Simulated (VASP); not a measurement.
A run of VASP 6.6.1:

Contents of INCAR:

```
  PREC = Accurate
  ENCUT = 600
  EDIFF = 1E-6
  ISMEAR = 0
  SIGMA = 0.15
  LREAL = F
  LASPH = T
  NELM = 120
  ALGO = Normal
  ISIF = 2
  LWAVE = F
  LCHARG = F
  GGA = PE
  NBANDS = 31
  GGA_COMPAT = F
```

KPOINTS

```
Automatic mesh
0
Gamma
  2 2 3
```

Contents of POSCAR:

```
BeCd2S3
1.0
    6.6370373227      0.0000000000      0.0000000000
   -3.3185186614      5.7478429273      0.0000000000
    0.0000000000      0.0000000000      3.7694378278
Be Cd S
1 2 3
Direct
    0.0000000000      0.0000000000      0.5000000000
    0.3333333333      0.6666666667      0.5000000000
    0.6666666667      0.3333333333      0.5000000000
    0.0000000000      0.5000000000      0.0000000000
    0.5000000000      0.0000000000      0.0000000000
    0.5000000000      0.5000000000      0.0000000000
```

Potentials or basis: VASP PAW PBE potentials, release 64 (Be, Cd, S).

The run is started by

```sh
$ cat potpaw_PBE.64/Be/POTCAR potpaw_PBE.64/Cd/POTCAR potpaw_PBE.64/S/POTCAR > POTCAR
$ mpirun -np 1 vasp_std > vasp.out
```

Hardware: 1 thread of Intel Xeon 8481C, on a shared host.

Task: How long does it take, and how much memory?

Result: Run time: 32 s on 1 thread of Intel Xeon 8481C, with other jobs on the host, peak memory 0.28 GiB. Counts: scf iterations 17, k points 4.
